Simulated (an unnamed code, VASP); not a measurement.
P in VASP and in the unnamed code

The input INCAR:

```
ALGO = Fast
EDIFF = 1E-6
EDIFFG = -0.01
ENCUT = 600
GGA = PE
IBRION = 2
ISIF = 3
ISMEAR = 0
LASPH = T
LCHARG = F
LREAL = F
LWAVE = F
NELM = 80
NSW = 100
PREC = Accurate
SIGMA = 0.1
```

The input KPOINTS:

```
k-points
0
Gamma
  12 12 4
```

Contents of POSCAR:

```
P
1.0
    3.2069561001      0.0000000000      0.0000000000
    0.0000000000      3.2069561001      0.0000000000
    0.0000000000      0.0000000000     13.8303422847
P
6
Direct
    0.0000000000      0.5000000000      0.3576824224
    0.5000000000      0.0000000000      0.1423175776
    0.0000000000      0.5000000000      0.6423175776
    0.5000000000      0.0000000000      0.8576824224
    0.0000000000      0.0000000000      0.7500000000
    0.0000000000      0.0000000000      0.2500000000
```

Input for the unnamed code:

```yaml
crystal:
  lattice:
    - [3.2069561001, 0.0, 0.0]
    - [0.0, 3.2069561001, 0.0]
    - [0.0, 0.0, 13.8303422847]
  atoms:
    - { symbol: P, position: [0.0, 0.5, 0.3576824224] }
    - { symbol: P, position: [0.5, 0.0, 0.1423175776] }
    - { symbol: P, position: [0.0, 0.5, 0.6423175776] }
    - { symbol: P, position: [0.5, 0.0, 0.8576824224] }
    - { symbol: P, position: [0.0, 0.0, 0.75] }
    - { symbol: P, position: [0.0, 0.0, 0.25] }
basis:
  ecutwfc: 420
kpoints:
  mp_grid: { grid: [12, 12, 4] }
hamiltonian:
  xc: pbe
scf:
  occupations: { method: gaussian, width: 0.1 }
output:
  forces: true
  stress: true
  eigenvalues: true
  write_density: true
  write_potential: true
  elf: true
  volumetric_format: npy
relax:
  adjacent_minimum: "off"
  f_tol: 0.01
  max_steps: 80
  cell: { stress_tol: 0.05 }
```

Alike in both runs: task relaxation of cell and atoms; functional PBE; k mesh 12 × 12 × 4; occupations gaussian, width 0.1 eV; no spin polarisation.

```csv
,VASP,unnamed code
version,VASP 6.6.1,unnamed code
potentials or method,"VASP PAW PBE potentials, release 64 (P)","scalar-relativistic, plane waves, PAW"
plane-wave cutoff (eV),600,420
valence electrons in the cell,30,30
```

```csv
,VASP,unnamed code,unnamed code less VASP
"gap on the k mesh at the Fermi level, each at its own relaxed structure (eV)",none,none,-
relaxed volume (Å³/atom),25.25,25.61,+0.365
relaxed length of the cell vector where the two differ most in proportion (Å),14.809,14.986,+0.1776
```

A gap of «none» marks a metal or a gap that the smearing closes.

Time and hardware:

- unnamed code: 169 s of wall time on 1 thread of an Arm Neoverse V1, started by `dft run input.yaml --threads 1 --pin off --max-ram 2560MiB --backend cpu --events-out ev --progress --plain --runs-dir out`.

Each time is that of a single run on a shared host, so it is rough. The unnamed code's time covers its whole relaxation, of 9 steps. The unnamed code was a development build. These times show the scale of the cost.
